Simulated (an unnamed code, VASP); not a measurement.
# Ag: VASP beside the unnamed code

The input INCAR:

```
SYSTEM = Ag
  PREC = Accurate
  ENCUT = 520
  EDIFF = 1E-6
  ISMEAR = 0
  SIGMA = 0.1
  LREAL = .False.
  LASPH = .True.
  NELM = 100
  ALGO = Normal
  ISIF = 2
  LWAVE = .False.
  LCHARG = .False.
  LDIPOL = .True.
  IDIPOL = 3
  DIPOL = 0.5 0.5 0.500
  GGA = PS
  NBANDS = 48
```

File KPOINTS:

```
regular mesh
0
Gamma
  6 6 1
  0 0 0
```

POSCAR

```
Ag
1.0
    2.8687411796      0.0000000000      0.0000000000
   -1.4343705898      2.4844027385      0.0000000000
    0.0000000000      0.0000000000     29.0393450970
Ag
7
Direct
    0.0000000000      0.0000000000      0.2582702873
    0.6666666667      0.3333333333      0.3387811138
    0.3333333333      0.6666666667      0.4192919404
    0.6666666667      0.3333333333      0.5000000000
    0.3333333333      0.6666666667      0.5805108265
    0.0000000000      0.0000000000      0.6610216531
    0.3333333333      0.6666666667      0.7417297127
```

Input for the unnamed code:

```yaml
crystal:
  lattice:
    - [2.8687411796, 0.0, 0.0]
    - [-1.4343705898, 2.4844027385, 0.0]
    - [0.0, 0.0, 29.039345097]
  atoms:
    - { symbol: Ag, position: [0.0, 0.0, 0.2582702873] }
    - { symbol: Ag, position: [0.6666666667, 0.3333333333, 0.3387811138] }
    - { symbol: Ag, position: [0.3333333333, 0.6666666667, 0.4192919404] }
    - { symbol: Ag, position: [0.6666666667, 0.3333333333, 0.5] }
    - { symbol: Ag, position: [0.3333333333, 0.6666666667, 0.5805108265] }
    - { symbol: Ag, position: [0.0, 0.0, 0.6610216531] }
    - { symbol: Ag, position: [0.3333333333, 0.6666666667, 0.7417297127] }
basis:
  ecutwfc: 420
kpoints:
  mp_grid: { grid: [6, 6, 1] }
hamiltonian:
  xc: pbesol
scf:
  occupations: { method: gaussian, width: 0.1 }
output:
  forces: true
  stress: true
  eigenvalues: true
efield:
  axis: 3
  dipole_correction: true
  ramp_width: 0.04
```

Alike in both runs: task single point; functional PBEsol; k mesh 6 × 6 × 1; occupations gaussian, width 0.1 eV; no spin polarisation.

```csv
,VASP,unnamed code
version,VASP 6.6.1,unnamed code
potentials or method,"VASP PAW PBE potentials, release 64 (Ag)","scalar-relativistic, plane waves, PAW"
plane-wave cutoff (eV),520,420
valence electrons in the cell,77,133
```

```tsv
	VASP	unnamed code	unnamed code less VASP
gap on the k mesh at the Fermi level (eV)	none	none	-
rms of the force components (eV/Å)	0.061	0.061	-0.0002
```

VASP's potentials were made for PBE, not for PBEsol. Atom by atom the forces differ by 0.002 eV/Å (rms over components). A gap of «none» marks a metal or a gap that the smearing closes. The functional is the same, so the differences come from potentials, cutoffs and numerics. VASP's potentials hold 77 valence electrons a cell and the unnamed code's 133, so a difference there can come from the potentials and not from the codes.

The k mesh is coarse, so the values compare programs but aren't converged.

Cost of the runs:

- unnamed code: 8.1 s of wall time on 1 thread of an AMD EPYC 7R43 (Zen 3), started by `dft run input.yaml --threads 1 --pin off --max-ram 2560MiB --backend cpu --events-out ev --progress --plain --runs-dir out`.

Each time is that of a single run on a shared host, so it is rough. A run may also have computed things that aren't shown. The unnamed code was a development build. These times show the scale of the cost.
